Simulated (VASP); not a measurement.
Runs of VASP 6.6.1 on TlCl. The structure is cubic, space group Pm-3m (No. 221). Conventional cell: a = 3.794 Å, b = 3.794 Å, c = 3.794 Å, α = 90.00°, β = 90.00°, γ = 90.00°. Tl (site symmetry m-3m) has 8 Cl at 3.29 Å and 6 Tl at 3.79 Å within 4.3 Å. Within 4.3 Å of Cl (site symmetry m-3m) lie 8 Tl at 3.29 Å and 6 Cl at 3.79 Å. 

| level | potentials or basis | k mesh | cutoff (eV) | grid for exact exchange (PRECFOCK) | screening parameter | gap on the mesh (eV) | pressure (GPa) |
| --- | --- | --- | --- | --- | --- | --- | --- |
| PBE | VASP PAW PBE potentials, release 64 (Tl_d, Cl) | 4 × 4 × 4 | 500 | - | - | (c) | 2.3 |
| PBE | VASP PAW PBE potentials, release 64 (Tl_d, Cl) | 6 × 6 × 6 | 500 | - | - | 2.00 | 2.2 |
| PBEsol | VASP PAW PBE potentials, release 64 (Tl_d, Cl) | 4 × 4 × 4 | 500 | - | - | 1.85 | (a) |
| r2SCAN | VASP PAW PBE potentials, release 64 (Tl_d, Cl) | 4 × 4 × 4 | 550 | - | - | 2.42 | 1.1 |
| LDA | VASP PAW LDA potentials, release 64 (Tl_d, Cl) | 2 × 2 × 2 | 500 | - | - | 1.62 | 1.3 |
| LDA | VASP PAW LDA potentials, release 64 (Tl_d, Cl) | 4 × 4 × 4 | 500 | - | - | 1.76 | -2.3 |
| HSE06 | VASP PAW PBE potentials, release 64 (Tl_d, Cl) | 4 × 4 × 4 | 400 | Normal | 0.2079 1/Å | 2.74 | (b) |

Alike in all rows: task single point; no spin polarisation; cell as given; smearing gaussian 0.01 eV.

Q: Fill in the values left out.

A: (a) -0.5; (b) 1.9; (c) 1.99.

Caveats: some runs use coarse meshes; spin-orbit coupling is left out, which moves the levels of the heavy elements; the PAW data sets were made with another functional, which shifts forces and pressure a little (some runs).

A k mesh can miss the band edges, and the runs leave out spin-orbit coupling on Tl.

Wall time of the runs with 2 atoms in the input: LDA single point (2 runs), 1.7 to 3.1 s each; PBEsol single point, 3.8 s; PBE single point (2 runs), 3.6 to 5.6 s each; r2SCAN single point, 19 s; HSE06 single point, 2.6 min. They ran on one MPI rank of Intel Xeon 6975P-C (Granite Rapids). Launch command: `mpirun -np 1 vasp_std > vasp.out`. This isn't a like-for-like benchmark. The hosts were shared with other jobs.
